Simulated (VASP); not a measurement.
Here is a VASP 6.6.1 calculation.

Contents of INCAR:

```
SYSTEM = SiO2
PREC = Accurate ; ENCUT = 520
EDIFF = 1E-8 ; ISMEAR = -1
SIGMA = 0.03 ; LREAL = .False.
LASPH = .True. ; NELM = 120
ALGO = Normal ; ISIF = 2
LWAVE = .False. ; LCHARG = .False.
GGA = PS ; LEFG = .True.
NBANDS = 25 ; GGA_COMPAT = .False.
```

The input KPOINTS:

```
regular mesh
0
Gamma
  7 7 7
  0 0 0
```

The input POSCAR:

```
SiO2
1.0
   -2.4352305000      2.3603505000      3.7440000000
    2.3603505000     -2.4352305000      3.7440000000
    2.3877495000      2.3877495000     -3.7914810000
Si O
2 4
Direct
    0.0000000000      0.0000000000      0.0000000000
    0.7500000000      0.2500000000      0.5000000000
    0.9983800000      0.6250000000      0.8733800000
    0.3750000000      0.2483800000      0.3733800000
    0.7516200000      0.1250000000      0.1266200000
    0.8750000000      0.0016200000      0.6266200000
```

Potentials or basis: VASP PAW PBE potentials, release 64 (Si, O).

Launch:

```sh
$ cat potpaw_PBE.64/Si/POTCAR potpaw_PBE.64/O/POTCAR > POTCAR
$ mpirun -np 1 vasp_std > vasp.out
```

Problem. Estimate the pressure.

Solution. 1.9 GPa.

Problem. What does it give for the largest force?

Solution. 1.151 eV/Å.

Problem. Predict the band gap on the k mesh.

Solution. 5.93 eV.

Forces on the atoms (eV/Å):
```
Si   0.024 -1.034 -0.506
Si  -1.034  0.024 -0.506
O    0.717  0.274  0.571
O    0.274  0.717  0.571
O   -0.168  0.186 -0.065
O    0.186 -0.168 -0.065
```

Caveat: the cell differs from its parent crystal (equal xy, yz and zx shear strains of -2 %); without QUAD_EFG the Cq values of the log hold for a quadrupole moment of 1 mb, not for the nuclei; the PAW data sets were made with another functional, which shifts forces and pressure a little. A k mesh can miss the band edges.

Run time: the VASP run behind this (6 atoms in its input) took 6.7 min of wall time on one MPI rank of virtual AMD Turin. The host was shared with other jobs.
